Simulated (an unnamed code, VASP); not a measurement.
**Ca5O in VASP and in the unnamed code**

```
Ca O
1.0
     5.91650    0.00000    0.00000
    -2.95825    5.12384    0.00000
     0.00000    0.00000    4.59128
Ca O
5 1
Direct
  0.50000 0.00000 0.50000
  0.50000 0.50000 0.50000
  0.00000 0.50000 0.50000
  0.33333 0.66667 0.00000
  0.66667 0.33333 0.00000
  0.00000 0.00000 0.00000
```

Change from the starting cell: species swapped into the DyZn5 type (P6/mmm, No. 191).

Alike in both runs: task single point; functional PBE; k mesh 3 × 3 × 4; occupations gaussian, width 0.1 eV; no spin polarisation.

|  | VASP | unnamed code |
| --- | --- | --- |
| version | VASP 6.6.1 | unnamed code |
| potentials or method | VASP PAW PBE potentials, release 64 (Ca_sv, O) | scalar-relativistic, plane waves, PAW |
| plane-wave cutoff (eV) | 520 | 420 |
| valence electrons in the cell | 56 | 56 |

|  | VASP | unnamed code | unnamed code less VASP |
| --- | --- | --- | --- |
| gap on the k mesh at the Fermi level (eV) | none | none | - |
| pressure (GPa) | 19.8 | 19.7 | -0.11 |
| traceless stress, the component that is largest in VASP (GPa) | 10.84 | 10.78 | -0.061 |

A gap of «none» marks a metal or a gap that the smearing closes. With one functional, cell and mesh, what is left measures potentials, basis and numerics.

The k mesh is coarse, so the values compare programs but aren't converged.

Cost of the runs:

- unnamed code: 2.7 s of wall time on 1 thread of an Arm Neoverse V1, started by `dft run input.yaml --threads 1 --pin off --max-ram 2048MiB --backend cpu --events-out ev --progress --plain --runs-dir out`.

Each time is that of a single run on a host shared with other jobs, which can slow it. A run may also have computed things that aren't shown. The unnamed code was a development build. These times show the scale of the cost.
